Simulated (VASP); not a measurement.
The system is Fe.

```
CELL_PARAMETERS angstrom
-1.45500 1.45500 1.45500
1.45500 -1.45500 1.45500
1.45500 1.45500 -1.45500
ATOMIC_POSITIONS crystal
Fe 0.00000 0.00000 0.00000
```

Base run:

- Program: VASP 6.6.1
- Functional: PBE
- Potentials or basis: VASP PAW PBE potentials, release 64 (Fe)
- Cutoff: 600 eV
- k mesh: 13 × 13 × 13
- Occupations: gaussian, width 0.1 eV
- Spin: collinear spin, ferromagnetic start
- Starting moments: [3.18] μB
- Fixed moment: 3.18 μB

Its results: pressure 9.3 GPa; net moment 3.18 μB per cell; site moments Fe +3.11 μB.

Question: The run is repeated on the same cell with these changes: fixed moment from 3.18 μB to none; moments at the start from [3.18] to [4.0]. What comes out?

Answer: Pressure -11.7 GPa; net moment 2.37 μB per cell; site moments Fe +2.38 μB.

Caveats: the cell stands under pressure (at least some runs); the total moment is fixed, so each spin has its own Fermi level and the state may be an excited one (at least some runs); the cell stands under tension (at least some runs).

Cost: of two timed runs behind this (PBE single point), the shorter needed 27 s of wall time and the longer 34 s, on one MPI rank of Intel Xeon 8481C. Launch command: `mpirun -np 1 vasp_std > vasp.out`. The hosts were shared with other jobs.
